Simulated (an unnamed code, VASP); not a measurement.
**SrTe: VASP beside the unnamed code**

```
Sr Te
1.0
     0.00000    3.73144    3.73144
     3.73144    0.00000    3.73144
     3.73144    3.73144    0.00000
Sr Te
1 1
Cartesian
  0.0000 0.0000 0.0000
  1.8657 1.8657 1.8657
```

Alike in both runs: functional PBE; k mesh 6 × 6 × 6; occupations gaussian, width 0.02 eV; no spin polarisation.

The unnamed code relaxed the structure, and its values are those at the end. VASP's run is a single point on that final structure, the one shown.

```csv
,VASP,unnamed code
version,VASP 6.6.1,unnamed code
potentials or method,"VASP PAW PBE potentials, release 64 (Sr_sv, Te), cutoff 500 eV","scalar-relativistic, plane waves, PAW"
valence electrons in the cell,16,26
```

The unnamed code gave:

| Quantity | Value |
| --- | --- |
| gap on the k mesh at the Fermi level (eV) | 2.75 |
| least direct gap on the mesh (eV) | 2.89 |
| pressure (GPa) | 0.1 |

Question: Which values does VASP return?

Answer: gap on the k mesh at the Fermi level (eV): 2.76; least direct gap on the mesh (eV): 2.90; pressure (GPa): 0.1.

VASP's potentials hold 16 valence electrons a cell and the unnamed code's 26, so a difference there can come from the potentials and not from the codes.

Neither program's run includes spin-orbit coupling.

Cost of the runs:

- unnamed code: 5.9 s of wall time on 2 threads of an Arm Neoverse V1, started by `dft run input.yaml --threads 2 --pin off --max-ram 5120MiB --backend cpu --events-out ev --progress --plain --runs-dir out`.

Each run was timed once on a host shared with other jobs, which can slow it. The unnamed code's time covers its whole relaxation, of 3 steps. The unnamed code was a development build.
